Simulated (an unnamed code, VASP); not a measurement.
# Two plane-wave programs on HfCS2O

```xyz
5
Lattice="3.5129 0.0000 0.0000 -1.7564 3.0423 0.0000 0.0000 0.0000 22.0900" Properties=species:S:1:pos:R:3 pbc="T T T"
Hf    0.0000    0.0000    5.5700
S     0.0000    2.0282    7.1400
S     0.0000    2.0282    4.0000
O    -0.5855    3.0423   10.6400
C    -0.5855    3.0423   11.7900
```

Alike in both runs: task single point; functional PBE; dispersion D3(BJ); k mesh 9 × 9 × 1; occupations gaussian, width 0.05 eV; no spin polarisation.

|  | VASP | unnamed code |
| --- | --- | --- |
| version | VASP 6.6.1 | unnamed code |
| potentials or method | VASP PAW PBE potentials, release 64 (Hf_pv, S, O, C), cutoff 520 eV | scalar-relativistic, plane waves, PAW |
| valence electrons in the cell | 32 | 48 |

The unnamed code gave:

* gap on the k mesh at the Fermi level (eV): 1.09
* least direct gap on the mesh (eV): 1.41
* rms of the force components (eV/Å): 0.559

Problem. What did VASP give for the same quantities?

Solution. gap on the k mesh at the Fermi level (eV): 1.10; least direct gap on the mesh (eV): 1.42; rms of the force components (eV/Å): 0.264.

Atom by atom the forces differ by 0.297 eV/Å (rms over components). One of these differences is far larger than is usual between the two programs; its cause wasn't traced. VASP's potentials hold 32 valence electrons a cell and the unnamed code's 48, so a difference there can come from the potentials and not from the codes.

Spin-orbit coupling is off throughout. Noted on VASP's run: the standard files for N, O and F lose accuracy on very short bonds.

Cost of the runs:

|  | VASP | unnamed code |
| --- | --- | --- |
| wall time | not given | 24 s |
| run on | 1 core | 1 thread |
| processor | Intel Xeon 8259CL | Intel Xeon Platinum 8488C (Sapphire Rapids) |
| launch command | `mpirun -np 1 vasp_std > vasp.out` | `dft run input.yaml --threads 1 --pin off --max-ram 3072MiB --backend cpu --events-out ev --progress --plain --runs-dir out` |

Each run was timed once on a shared host, so it is rough. A run may also have computed things that aren't shown. The unnamed code was a development build.
